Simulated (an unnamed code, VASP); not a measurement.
**One calculation of InSb, two programs**

```
In Sb
1.0
     0.00000    3.31661    3.31661
     3.31661    0.00000    3.31661
     3.31661    3.31661    0.00000
In Sb
1 1
Direct
  0.00000 0.00000 0.00000
  0.25000 0.25000 0.25000
```

Alike in both runs: task electric field gradients; functional PBE; k mesh 4 × 4 × 4; occupations gaussian, width 0.1 eV; no spin polarisation.

|  | VASP | unnamed code |
| --- | --- | --- |
| version | VASP 6.6.1 | unnamed code |
| potentials or method | VASP PAW PBE potentials, release 64 (In_d, Sb) | scalar-relativistic, plane waves, PAW |
| plane-wave cutoff (eV) | 400 | 571 |
| valence electrons in the cell | 18 | 28 |

```csv
,VASP,unnamed code,unnamed code less VASP
gap on the k mesh at the Fermi level (eV),none,none,-
pressure (GPa),0.4,0.5,+0.03
```

A gap of «none» marks a metal or a gap that the smearing closes. VASP's potentials hold 18 valence electrons a cell and the unnamed code's 28, so a difference there can come from the potentials and not from the codes.

The k mesh is coarse, so the values compare programs but aren't converged. Spin-orbit coupling is off throughout.

Cost of the runs:

- unnamed code: 6.1 s of wall time on 1 thread (processor not recorded), started by `dft run input.yaml --threads 1 --pin off --max-ram 1331MiB --backend cpu --events-out ev --progress --plain --runs-dir out`.

Each time is that of a single run on a shared host, so it is rough. A time includes anything else that the run computed. The unnamed code was a development build.
